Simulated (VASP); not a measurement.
A run of VASP 6.6.1 is set up as follows.

The input INCAR:

```
  PREC = Accurate
  ENCUT = 450
  EDIFF = 1E-7
  ISMEAR = 0
  SIGMA = 0.02
  LREAL = F
  LASPH = T
  NELM = 120
  ALGO = Normal
  ISIF = 2
  LWAVE = F
  LCHARG = F
  LDIPOL = T
  IDIPOL = 3
  DIPOL = 0.5 0.5 0.500
  GGA = PE
  IVDW = 12
  IBRION = 2
  NSW = 60
  EDIFFG = -0.01
  GGA_COMPAT = F
  NELMIN = 4
  NELMDL = -8
```

KPOINTS

```
Automatic mesh
0
Gamma
  9 9 1
```

File POSCAR:

```
CdBrCl
1.0
    4.0441614380      0.0000000000      0.0000000000
   -2.0220807190      3.5023465423      0.0000000000
    0.0000000000      0.0000000000     32.0000000000
Cd Cl Br
1 1 1
Direct
    0.0000000000      0.0000000000      0.5019277553
    0.3333333333      0.6666666667      0.5516272125
    0.3333333333      0.6666666667      0.4464450322
```

Potentials or basis: VASP PAW PBE potentials, release 64 (Cd, Cl, Br).

Run with:

```console
$ cat potpaw_PBE.64/Cd/POTCAR potpaw_PBE.64/Cl/POTCAR potpaw_PBE.64/Br/POTCAR > POTCAR
$ mpirun -np 1 vasp_std > vasp.out
```

(1) Estimate the band gap on the k mesh.

(2) Predict the dispersion energy per atom.

(3) Estimate the energy gained by relaxing.

Results:

(1) 2.24 eV (least direct gap 2.32 eV).

(2) -0.172 eV.

(3) 5.6 meV/atom.

Caveat: the cell differs from its parent crystal (biaxial strain +0.070).

Timing: the PBE+D3(BJ) relaxation behind this (3 atoms in its input) took 4.1 min of wall time on one MPI rank of AMD EPYC 7R43 (Zen 3). The host was shared with other jobs, which can slow a run.
